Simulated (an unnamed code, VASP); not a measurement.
**One calculation of NaCl, two programs**

```
Na Cl
1.0
     0.00000    2.76066    2.82372
     2.76066    0.00000    2.82372
     2.76066    2.76066    0.00000
Na Cl
1 1
Direct
  0.00000 0.00000 0.00000
  0.50000 0.50000 0.50000
```

Change from the starting cell: epitaxial_xy strain -1.5%.

Alike in both runs: task single point; functional HSE06; k mesh 6 × 6 × 6; no spin polarisation.

|  | VASP | unnamed code |
| --- | --- | --- |
| version | VASP 6.6.1 | unnamed code |
| potentials or method | VASP PAW PBE potentials, release 64 (Na_pv, Cl) | plane waves, PAW |
| plane-wave cutoff (eV) | 520 | 420 |
| occupations | gaussian, width 0.01 eV | fixed |
| valence electrons in the cell | 14 | 16 |

VASP gave:

| Quantity | Value |
| --- | --- |
| gap on the k mesh at the Fermi level (eV) | 6.64 |
| pressure (GPa) | 1.4 |
| traceless stress, the component that is largest in VASP (GPa) | -0.75 |

Problem. Which values does the unnamed code return?

Solution. gap on the k mesh at the Fermi level (eV): 6.65; pressure (GPa): 1.4; traceless stress, the component that is largest in VASP (GPa): -0.73.

VASP's potentials hold 14 valence electrons a cell and the unnamed code's 16, so a difference there can come from the potentials and not from the codes. The unnamed code's warnings: stress exchange threshold loose, stress scf threshold loose.

How long it took:

|  | VASP | unnamed code |
| --- | --- | --- |
| wall time | not given | 60 s |
| run on | 1 core | 2 threads |
| processor | Intel Xeon Platinum 8375C (Ice Lake) | not recorded |
| launch command | `mpirun -np 1 vasp_std > vasp.out` | `dft run input.yaml --threads 2 --pin off --max-ram 2211MiB --backend cpu --events-out ev --progress --plain --runs-dir out` |

Each time is that of a single run on a shared host, so it is rough. A run may also have computed things that aren't shown. The unnamed code was a development build.
